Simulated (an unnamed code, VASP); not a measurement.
One calculation of TiPt3, two programs

```xyz
4
Lattice="3.7025 0.0000 0.0000 0.0000 3.7025 0.0000 0.0000 0.0000 3.7025" Properties=species:S:1:pos:R:3 pbc="T T T"
Ti    0.0000    0.0000    0.0000
Pt    0.0000    1.8513    1.8513
Pt    1.8513    0.0000    1.8513
Pt    1.8513    1.8513    0.0000
```

Alike in both runs: task single point; functional PBE; k mesh 6 × 6 × 6; occupations gaussian, width 0.1 eV; no spin polarisation.

|  | VASP | unnamed code |
| --- | --- | --- |
| version | VASP 6.6.1 | unnamed code |
| potentials or method | VASP PAW PBE potentials, release 64 (Ti_sv, Pt), cutoff 500 eV | scalar-relativistic, plane waves, PAW |
| valence electrons in the cell | 42 | 66 |

The unnamed code gave:

```
gap on the k mesh at the Fermi level (eV) : none
pressure (GPa)                            : 73.2
```

Question: Estimate VASP's values.

Answer: gap on the k mesh at the Fermi level (eV): none; pressure (GPa): 72.8.

A gap of «none» marks a metal or a gap that the smearing closes. Both programs put the cell under a high pressure, so it lies far from rest at this level. The functional is the same, so the differences come from potentials, cutoffs and numerics. VASP's potentials hold 42 valence electrons a cell and the unnamed code's 66, so a difference there can come from the potentials and not from the codes.

Neither program's run includes spin-orbit coupling. Noted on VASP's run: the cell as given lies far from equilibrium.
